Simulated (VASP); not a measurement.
Input of a VASP 6.6.1 run:

INCAR

```
SYSTEM = MgSb2
PREC     = Accurate       ! precision mode
ENCUT    = 600            ! plane-wave cutoff, eV
EDIFF    = 1E-6           ! SCF threshold, eV
ISMEAR   = -1             ! smearing method
SIGMA    = 0.1            ! smearing width, eV
LREAL    = .FALSE.        ! projectors in reciprocal space
LASPH    = .TRUE.         ! aspherical terms in the spheres
NELM     = 120            ! most SCF steps
ALGO     = Normal         ! electronic algorithm
ISIF     = 2              ! what is computed and relaxed
LWAVE    = .FALSE.        ! write WAVECAR
LCHARG   = .TRUE.         ! write CHGCAR
GGA      = PS             ! functional
LELF     = .TRUE.         ! ELF
LVHAR    = .TRUE.       
NBANDS   = 21             ! bands
GGA_COMPAT= .FALSE.
```

File KPOINTS:

```
Automatic mesh
0
G
  4 4 4
  0 0 0
```

Contents of POSCAR:

```
MgSb2
1.0
    4.6976220000     -2.9410680000      0.0000000000
    4.6976220000      2.9410680000      0.0000000000
    0.0000000000      0.0000000000      5.6069510000
Mg Sb
2 4
Direct
    0.3158830000      0.6841170000      0.7500000000
    0.6841170000      0.3158830000      0.2500000000
    0.6345660000      0.0337820000      0.7500000000
    0.9662180000      0.3654340000      0.7500000000
    0.0337820000      0.6345660000      0.2500000000
    0.3654340000      0.9662180000      0.2500000000
```

Potentials or basis: VASP PAW PBE potentials, release 64 (Mg, Sb).

Launch:

```sh
$ cat potpaw_PBE.64/Mg/POTCAR potpaw_PBE.64/Sb/POTCAR > POTCAR
$ mpirun -np 1 vasp_std > vasp.out
```

Task: What does it give for the pressure?

Result: -2.2 GPa.

Task: Predict the largest force.

Result: 0.274 eV/Å.

Task: What does it give for the band gap on the k mesh?

Result: Zero (bands 12 and 13 overlap by 2.09 eV).

Stress tensor (GPa, compression positive):
```
-0.72  0.00  0.00
 0.00 -2.61  0.00
 0.00  0.00 -3.33
```

Caveat: the PAW data sets were made with another functional, which shifts forces and pressure a little; spin-orbit coupling is left out, which moves the levels of the heavy elements.

Timing: the PBEsol single point behind this (6 atoms in its input) took 1.7 min (wall time) on one MPI rank of Intel Xeon 8481C. The host was shared, so the time is rough.
